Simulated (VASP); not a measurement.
# Pt (Fm-3m) in VASP: relaxation of cell and atoms with LDA

Aim: the relaxation of cell and atoms of Pt with LDA.

Program: VASP 6.6.1. These are calculated values, not measurements. Logs are shortened: lines on timing, memory, paths and dates and some standing lists are left out, and cuts for length are marked.

### 1 The cell of the first run

The structure is cubic, space group Fm-3m (No. 225). Conventional cell: a = 3.923 Å, b = 3.923 Å, c = 3.923 Å, α = 90.00°, β = 90.00°, γ = 90.00°. Within 3.7 Å of Pt (site symmetry m-3m) lie 12 Pt at 2.77 Å.

### 2 Relaxation of cell and atoms, LDA

INCAR

```
  PREC = Accurate
  ENCUT = 500
  EDIFF = 1E-7
  ISMEAR = -1
  SIGMA = 0.05
  LREAL = False
  LASPH = True
  NELM = 120
  ALGO = Normal
  ISIF = 3
  LWAVE = False
  LCHARG = False
  GGA = CA
  IBRION = 2
  NSW = 60
  EDIFFG = -0.005
  GGA_COMPAT = False
  NELMIN = 4
```

KPOINTS

```
Automatic mesh
0
Gamma
  19 19 19
```

POSCAR

```
Pt
1.0
    0.0000000000      1.9613408845      1.9613408845
    1.9613408845      0.0000000000      1.9613408845
    1.9613408845      1.9613408845      0.0000000000
Pt
1
Direct
    0.0000000000      0.0000000000      0.0000000000
```

Potentials or basis: VASP PAW LDA potentials, release 64 (Pt).

Command:

```sh
cat potpaw_LDA.64/Pt/POTCAR > POTCAR
mpirun -np 1 vasp_std > vasp.out
```

OUTCAR:

```text
PREC = Accurate
   ENCUT = 500
   EDIFF = 1E-7
   ISMEAR = -1
   LREAL = False
   LASPH = True
   NELM = 120
   ISIF = 3
   GGA = CA
   IBRION = 2
   NSW = 60
   EDIFFG = -0.005
   NELMIN = 4

 ion  position               nearest neighbor table
   1  0.000  0.000  0.000-

  LATTYP: Found a face centered cubic cell.
 ALAT       =     3.9226817690

  Lattice vectors:

 A1 = (   0.0000000000,   1.9613408845,   1.9613408845)
 A2 = (   1.9613408845,   0.0000000000,   1.9613408845)
 A3 = (   1.9613408845,   1.9613408845,   0.0000000000)

Analysis of symmetry for initial positions (statically):
=====================================================================
 Subroutine PRICEL returns:
 Original cell was already a primitive cell.

 Routine SETGRP: Setting up the symmetry group for a
 face centered cubic supercell.

 Subroutine GETGRP returns: Found 48 space group operations
 (whereof 48 operations were pure point group operations)
 out of a pool of 48 trial point group operations.

The static configuration has the point symmetry O_h .

Analysis of symmetry for dynamics (positions and initial velocities):
=====================================================================
 Subroutine PRICEL returns:
 Original cell was already a primitive cell.

 Routine SETGRP: Setting up the symmetry group for a
 face centered cubic supercell.

 Subroutine GETGRP returns: Found 48 space group operations
 (whereof 48 operations were pure point group operations)
 out of a pool of 48 trial point group operations.

The dynamic configuration has the point symmetry O_h .

 Subroutine INISYM returns: Found 48 space group operations
 (whereof 48 operations are pure point group operations),
 and found     1 'primitive' translations

----------------------------------------------------------------------------------------

                                     Primitive cell

  volume of cell :      15.0900

  direct lattice vectors                    reciprocal lattice vectors
     0.000000000  1.961340884  1.961340884    -0.254927639  0.254927639  0.254927639
     1.961340884  0.000000000  1.961340884     0.254927639 -0.254927639  0.254927639
     1.961340884  1.961340884  0.000000000     0.254927639  0.254927639 -0.254927639

  length of vectors
     2.773754879  2.773754879  2.773754879     0.441547622  0.441547622  0.441547622

  position of ions in fractional coordinates (direct lattice)
     0.000000000  0.000000000  0.000000000

  ion indices of the primitive-cell ions
   primitive index   ion index
                 1           1

----------------------------------------------------------------------------------------

 KPOINTS: Automatic mesh

Automatic generation of k-mesh.
 Grid dimensions read from file:
 generate k-points for:   19   19   19

 Generating k-lattice:

  Cartesian coordinates                     Fractional coordinates (reciprocal lattice)
    -0.013417244  0.013417244  0.013417244     0.052631579  0.000000000  0.000000000
     0.013417244 -0.013417244  0.013417244     0.000000000  0.052631579  0.000000000
     0.013417244  0.013417244 -0.013417244     0.000000000  0.000000000  0.052631579

  Length of vectors
     0.023239349  0.023239349  0.023239349

  Shift w.r.t. Gamma in fractional coordinates (k-lattice)
     0.000000000  0.000000000  0.000000000

 Subroutine IBZKPT returns following result:
 ===========================================

 Found    220 irreducible k-points:

 Following reciprocal coordinates:
            Coordinates               Weight
  0.000000  0.000000  0.000000      1.000000
  0.052632  0.000000  0.000000      8.000000
  0.105263  0.000000  0.000000      8.000000
  0.157895  0.000000  0.000000      8.000000
  0.210526  0.000000  0.000000      8.000000
  0.263158  0.000000  0.000000      8.000000
[... 16 lines left out ...]
 -0.315789  0.052632  0.000000     24.000000
 -0.263158  0.052632  0.000000     24.000000
 [... further k-points ...]
   k-points           NKPTS =    220   k-points in BZ     NKDIM =    220   number of bands    NBANDS=      9
   number of dos      NEDOS =    301   number of ions     NIONS =      1
   total plane-waves  NPLWV =   8000
   dimension x,y,z NGX =    20 NGY =   20 NGZ =   20
   dimension x,y,z NGXF=    40 NGYF=   40 NGZF=   40
   ions per type =               1
   NGX,Y,Z   is equivalent  to a cutoff of  11.99, 11.99, 11.99 a.u.
   NGXF,Y,Z  is equivalent  to a cutoff of  23.97, 23.97, 23.97 a.u.
 SYSTEM =  unknown system
   PREC   = accura    normal or accurate (medium, high low for compatibility)
   ISTART =      0    job   : 0-new  1-cont  2-samecut
   ICHARG =      2    charge: 1-file 2-atom 10-const
   ISPIN  =      1    spin polarized calculation?
   LNONCOLLINEAR =      F non collinear calculations
   LSORBIT =      F    spin-orbit coupling
   LASPH  =      T    aspherical Exc in radial PAW
   ENCUT  =  500.0 eV  36.75 Ry    6.06 a.u.   5.06  5.06  5.06*2*pi/ulx,y,z
   NELM   =    120;   NELMIN=  4; NELMDL= -5     # of ELM steps
   EDIFF  = 0.1E-06   stopping-criterion for ELM
   LREAL  =      F    real-space projection
   EDIFFG = -.5E-02   stopping-criterion for IOM
   NSW    =     60    number of steps for IOM
   IBRION =      2    ionic relax: 0-MD 1-quasi-New 2-CG
   NFREE  =      1    steps in history (QN), initial steepest desc. (CG)
   ISIF   =      3    stress and relaxation
   ISYM   =      2    0-nonsym 1-usesym 2-fastsym
   POTIM  = 0.5000    time-step for ionic-motion
   TEBEG  =    0.0;   TEEND  =   0.0 temperature during run
   PSTRESS=    0.0 pullay stress
   NELECT =      10.0000    total number of electrons
   NUPDOWN=      -1.0000    fix difference up-down
   EMIN   =  10.00;   EMAX   =-10.00  energy-range for DOS
   EFERMI =   0.00;   METHOD = LEGACY
   ISMEAR =    -1;   SIGMA  =   0.05  broadening in eV -4-tet -1-fermi 0-gaus
   EFERMI_NEDOS =   21; number of points for ismear=-14 and -15
   IALGO  =     38    algorithm
   IMIX   =      4    mixing-type and parameters
     AMIX     =   0.40;   BMIX     =  1.00
     AMIX_MAG =   1.60;   BMIX_MAG =  1.00
  volume/ion in A,a.u.               =      15.09       101.83
  Fermi-wavevector in a.u.,A,eV,Ry     =   1.427288  2.697184 27.717140  2.037152
  Thomas-Fermi vector in A             =   2.547474
   LORBIT       =      0    0 simple, 1 ext, 2 COOP (PROOUT), +10 PAW based schemes
   GGA     = CA    functional components
   LHFCALC =     F    Hartree Fock is set to
   AEXX    =    0.0000 exact exchange contribution
   IVDW    =     0    specifies the selected vdW correction
   LEPSILON=     F    determine dielectric tensor
   LRPA    =     F    only Hartree local field effects (RPA)
 conjugate gradient relaxation of ions
 non-spin polarized calculation
  energy-cutoff  :      500.00
  volume of cell :       15.09
 maximum number of plane-waves:       392
   NGX = 11   NGY = 11   NGZ = 11

--------------------------------------- Ionic step        1  -------------------------------------------

 number of electron      10.0000001 magnetization

 Free energy of the ion-electron system (eV)
  ---------------------------------------------------
  ext. energy  EPLUGINS =         0.00000000
  ---------------------------------------------------
  free energy    TOTEN  =        -7.50879478 eV

  energy without entropy =       -7.49249570  energy(sigma->0) =       -7.50064524

------------------------ aborting loop because EDIFF is reached ----------------------------------------

  FORCE on cell =-STRESS in cart. coord.  units (eV):
  Direction    XX          YY          ZZ          XY          YZ          ZX
  --------------------------------------------------------------------------------------
  -------------------------------------------------------------------------------------
  Total       -0.5370282     -0.5370282     -0.5370282      0.0000000      0.0000000      0.0000000
  in kB      -57.0188516    -57.0188516    -57.0188516      0.0000000      0.0000000      0.0000000
  external PRESSURE =     -57.0188516 kB  Pullay stress =       0.0000000 kB

 VOLUME and BASIS-vectors are now :
 -----------------------------------------------------------------------------
  energy-cutoff  :      500.00
  volume of cell :       15.09
      direct lattice vectors                 reciprocal lattice vectors
     0.000000000  1.961340884  1.961340884    -0.254927639  0.254927639  0.254927639
     1.961340884  0.000000000  1.961340884     0.254927639 -0.254927639  0.254927639
     1.961340884  1.961340884  0.000000000     0.254927639  0.254927639 -0.254927639
[... 71 lines left out ...]
 POSITION                                       TOTAL-FORCE (eV/Angst)
 -----------------------------------------------------------------------------------
      0.00000      0.00000      0.00000        -0.000000      0.000000     -0.000000
 -----------------------------------------------------------------------------------
    total drift:                                0.000000      0.000000      0.000000

  FREE ENERGIE OF THE ION-ELECTRON SYSTEM (eV)
  ---------------------------------------------------
  free  energy   TOTEN  =        -7.5141265403 eV

  energy  without entropy=       -7.4983355556  energy(sigma->0) =       -7.50623105

--------------------------------------- Ionic step        4  -------------------------------------------

 number of electron      10.0000000 magnetization

 Free energy of the ion-electron system (eV)
  ---------------------------------------------------
  ext. energy  EPLUGINS =         0.00000000
  ---------------------------------------------------
  free energy    TOTEN  =        -7.51412969 eV

  energy without entropy =       -7.49835022  energy(sigma->0) =       -7.50623996

 E-fermi :  11.5022     XC(G=0): -13.7980

 val. band max:       11.4979355338   @ k =   0.4737   0.3684   0.0526
 cond. band min:      11.5058469505   @ k =   0.4211   0.1579   0.0000
 fundamental gap:      0.0079114167
 Fermi energy:        11.5021549467

 k-point     1 :       0.0000    0.0000    0.0000
  band No.  band energies     occupation
      1       1.0526      2.00000
      2       7.5739      2.00000
      3       7.5739      2.00000
      4       7.5739      2.00000
      5       9.8375      2.00000
      6       9.8375      2.00000
      7      26.0779      0.00000
      8      31.1092      0.00000
      9      31.1092      0.00000

 k-point     2 :       0.0526    0.0000    0.0000
  band No.  band energies     occupation
      1       1.1668      2.00000
      2       7.5215      2.00000
      3       7.6203      2.00000
      4       7.6203      2.00000
      5       9.8106      2.00000
      6       9.8106      2.00000
      7      26.2601      0.00000
      8      30.5116      0.00000
      9      31.2881      0.00000
[... 253 lines left out ...]
 k-point    24 :      -0.2632    0.0526    0.0000
  band No.  band energies     occupation
      1       3.5416      2.00000
      2       7.2846      2.00000
      3       7.9125      2.00000
      4       7.9808      2.00000
      5       9.9120      2.00000
      6      10.6221      2.00000
      7      23.9325      0.00000
      8      27.7553      0.00000
      9      32.5836      0.00000

 [... further k-points ...]

------------------------ aborting loop because EDIFF is reached ----------------------------------------

  FORCE on cell =-STRESS in cart. coord.  units (eV):
  Direction    XX          YY          ZZ          XY          YZ          ZX
  --------------------------------------------------------------------------------------
  -------------------------------------------------------------------------------------
  Total       -0.0015386     -0.0015386     -0.0015386      0.0000000      0.0000000      0.0000000
  in kB       -0.1665962     -0.1665962     -0.1665962      0.0000000      0.0000000      0.0000000
  external PRESSURE =      -0.1665962 kB  Pullay stress =       0.0000000 kB

 VOLUME and BASIS-vectors are now :
 -----------------------------------------------------------------------------
  energy-cutoff  :      500.00
  volume of cell :       14.80
      direct lattice vectors                 reciprocal lattice vectors
     0.000000000  1.948570512  1.948570512    -0.256598361  0.256598361  0.256598361
     1.948570512  0.000000000  1.948570512     0.256598361 -0.256598361  0.256598361
     1.948570512  1.948570512  0.000000000     0.256598361  0.256598361 -0.256598361

 POSITION                                       TOTAL-FORCE (eV/Angst)
 -----------------------------------------------------------------------------------
      1.94857      1.94857      3.89714         0.000000      0.000000      0.000000
 -----------------------------------------------------------------------------------
    total drift:                               -0.000000     -0.000000      0.000000

  FREE ENERGIE OF THE ION-ELECTRON SYSTEM (eV)
  ---------------------------------------------------
  free  energy   TOTEN  =        -7.5141296949 eV

  energy  without entropy=       -7.4983502218  energy(sigma->0) =       -7.50623996

 reached required accuracy - stopping structural energy minimisation
```

Wall time 53 s (1 thread of Intel Xeon 8481C, shared host); peak memory 0.15 GiB.

What came out:

```
Free energy                           : -7.5141 eV
Relaxed volume                        : 14.80 Å³/atom
Relaxed cell                          : a = 2.756 Å, b = 2.756 Å, c = 2.756 Å, α = 60.00°, β = 60.00°, γ = 60.00°
Space group after relaxing (to 0.1 Å) : Fm-3m (No. 225)
Energy gained by relaxing             : 5.3 meV/atom
Ionic steps                           : 4
Pressure after relaxing               : 0.0 GPa
Band gap on the k mesh                : zero (bands 5 and 6 overlap by 2.27 eV)
```

The path:
```csv
step,energy change (eV),largest force (eV/Å),pressure (GPa),volume (Å³)
1,0.0000,0.0000,-5.70,15.09
2,0.0475,0.0000,21.23,13.95
3,-0.0053,0.0000,-0.15,14.80
4,-0.0053,0.0000,-0.02,14.80
```

Final structure:
```
Pt
1.0
     0.00000    1.94857    1.94857
     1.94857    0.00000    1.94857
     1.94857    1.94857    0.00000
Pt
1
Direct
  0.00000 0.00000 0.00000
```

Caveat: spin-orbit coupling is left out, which moves the levels of the heavy elements.
